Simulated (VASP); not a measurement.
## CuPd4: single point with RPBE

CuPd4, a slab with vacuum:

```xyz
5
Lattice="2.8139 0.0000 0.0000 -1.4070 2.4369 0.0000 0.0000 0.0000 25.8927" Properties=species:S:1:pos:R:3 pbc="T T T"
Pd    1.4070    0.8123    8.5000
Pd    0.0000    1.6246   10.7976
Pd    0.0000    0.0000   13.0868
Pd    1.4070    0.8123   15.3946
Cu    1.4070    0.8123   17.8963
```

- Program: VASP 6.6.1
- Task: single point
- Functional: RPBE
- Potentials or basis: VASP PAW PBE potentials, release 64 (Pd, Cu)
- Cutoff: 520 eV
- k mesh: 12 × 12 × 1
- Occupations: gaussian, width 0.1 eV
- Spin: no spin polarisation
- Dipole correction: yes
- Further INCAR settings: ALGO = Normal; EDIFF = 1e-06; NBANDS = 34; NELMDL = -8

```yaml
Largest_force: 0.019 eV/Å
Band_gap_on_the_k_mesh: zero (an odd number of electrons rules out a gap without spin polarisation)
```

Forces in eV/Å, atoms in the order of the input:
```
Pd   0.000  0.000 -0.019
Pd   0.000  0.000  0.016
Pd   0.000  0.000 -0.011
Pd   0.000  0.000  0.015
Cu   0.000  0.000 -0.001
```

Levels at points of the mesh, in eV from the Fermi level:
| k point | band 21 | band 22 | band 23 | band 24 | band 25 | band 26 | band 27 | band 28 | band 29 | band 30 |
| --- | --- | --- | --- | --- | --- | --- | --- | --- | --- | --- |
| (0.00, 0.00, 0.00) | -1.12 | -1.07 | -1.07 | -0.87 | -0.87 | -0.45 | -0.45 | -0.09 | -0.09 | 0.22 |
| (0.50, 0.00, 0.00) | -0.13 | 0.02 | 0.10 | 0.19 | 0.29 | 1.24 | 2.25 | 3.20 | 3.47 | 3.73 |

Wall time 8.7 min on 1 thread of Intel(R) Xeon(R) Processor (Emerald Rapids), with other jobs on the host, peak memory 0.38 GiB.

Caveat: the PAW data sets were made with another functional, which shifts forces and pressure a little.
